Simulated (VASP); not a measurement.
**AlInAsP: single point with PBEsol**

Crystal: AlInAsP.

```xyz
8
Lattice="2.9390 2.9390 0.0000 -2.9390 2.9390 0.0000 0.0000 0.0000 11.3992" Properties=species:S:1:pos:R:3 pbc="T T T"
In    0.0000    0.0000    0.0000
In    0.0000    2.9390    2.9390
Al    0.0000    0.0000    5.8780
Al    0.0000    2.9390    8.6386
P     1.4695    1.4695    1.4695
P    -1.4695    1.4695    4.4085
As    1.4695    1.4695    7.2583
As   -1.4695    1.4695   10.0189
```

* Program: VASP 6.6.1
* Task: single point
* Functional: PBEsol
* Potentials or basis: VASP PAW PBE potentials, release 64 (In_d, Al, P, As)
* Cutoff: 400 eV
* k mesh: 6 × 6 × 2
* Occupations: fermi-dirac, width 0.05 eV
* Spin: no spin polarisation

| Property | Result |
| --- | --- |
| Pressure | -0.9 GPa |
| Largest force | 1.438 eV/Å |
| Band gap on the k mesh | 0.95 eV |

Forces in eV/Å, atoms in the order of the input:
```
In   0.000  0.000  1.295
In   0.000  0.000  0.057
Al   0.000  0.000 -1.069
Al   0.000  0.000 -0.044
P    0.000  0.000  0.078
P    0.000  0.000  1.163
As   0.000  0.000 -0.041
As   0.000  0.000 -1.438
```

Stress tensor (GPa, compression positive):
```
-1.31 -0.53  0.00
-0.53 -1.31  0.00
 0.00  0.00 -0.23
```

Levels at points of the mesh, in eV from the valence-band top:
| k point | band 23 | band 24 | band 25 | band 26 | band 27 | band 28 | band 29 | band 30 |
| --- | --- | --- | --- | --- | --- | --- | --- | --- |
| (0.00, 0.00, 0.00) | -1.47 | -0.10 | -0.09 | 0.00 | 0.95 | 1.28 | 1.79 | 2.26 |
| (0.50, 0.00, 0.00) | -1.04 | -0.89 | -0.88 | -0.84 | 1.51 | 1.52 | 2.82 | 2.89 |
| (0.00, 0.50, 0.00) | -0.93 | -0.87 | -0.86 | -0.86 | 1.49 | 1.52 | 2.83 | 2.83 |
| (0.50, 0.50, 0.00) | -2.23 | -2.21 | -2.21 | -2.21 | 1.44 | 1.48 | 2.18 | 2.19 |
| (0.00, 0.00, 0.50) | -0.83 | -0.79 | -0.46 | -0.45 | 1.37 | 1.61 | 2.27 | 2.44 |
| (0.50, 0.00, 0.50) | -1.37 | -1.14 | -1.05 | -0.89 | 2.25 | 2.29 | 2.40 | 2.52 |
| (0.00, 0.50, 0.50) | -1.39 | -1.35 | -0.94 | -0.86 | 2.19 | 2.27 | 2.46 | 2.46 |
| (0.50, 0.50, 0.50) | -2.57 | -2.56 | -2.54 | -2.49 | 2.21 | 2.39 | 2.66 | 2.82 |

Wall time 4.6 min on 1 thread of Intel Xeon 8481C (shared host), peak memory 0.32 GiB.

Caveat: the PAW data sets were made with another functional, which shifts forces and pressure a little; spin-orbit coupling is left out, which moves the levels of the heavy elements. A k mesh can miss the band edges.
